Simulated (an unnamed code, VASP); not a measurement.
**CdSnO2: VASP beside the unnamed code**

```
CELL_PARAMETERS angstrom
4.37330 0.00000 0.00000
0.00000 4.37330 0.00000
0.00000 0.00000 3.06558
ATOMIC_POSITIONS crystal
Cd 0.50000 0.50000 0.50000
Sn 0.00000 0.00000 0.00000
O 0.50000 0.00000 0.00000
O 0.00000 0.50000 0.00000
```

Alike in both runs: functional PBE; k mesh 10 × 10 × 16; occupations gaussian, width 0.1 eV; no spin polarisation.

The unnamed code relaxed the structure, and its values are those at the end. VASP's run is a single point on that final structure, the one shown.

|  | VASP | unnamed code |
| --- | --- | --- |
| version | VASP 6.6.1 | unnamed code |
| potentials or method | VASP PAW PBE potentials, release 64 (Cd, Sn_d, O) | scalar-relativistic, plane waves, PAW |
| plane-wave cutoff (eV) | 520 | 420 |
| valence electrons in the cell | 38 | 46 |

|  | VASP | unnamed code | unnamed code less VASP |
| --- | --- | --- | --- |
| gap on the k mesh at the Fermi level (eV) | none | none | - |
| pressure (GPa) | 0.4 | 0.0 | -0.42 |

A gap of «none» marks a metal or a gap that the smearing closes. With one functional, cell and mesh, what is left measures potentials, basis and numerics. VASP's potentials hold 38 valence electrons a cell and the unnamed code's 46, so a difference there can come from the potentials and not from the codes.

How long it took:

- unnamed code: 228 s of wall time on 1 thread of an Intel Xeon Platinum 8259CL (Skylake/Cascade Lake), started by `dft run input.yaml --threads 1 --pin off --max-ram 2048MiB --backend cpu --events-out ev --progress --plain --runs-dir out`.

Each run was timed once on a host shared with other jobs, which can slow it. The unnamed code's time covers its whole relaxation, of 11 steps. The unnamed code was a development build. These times show the scale of the cost.
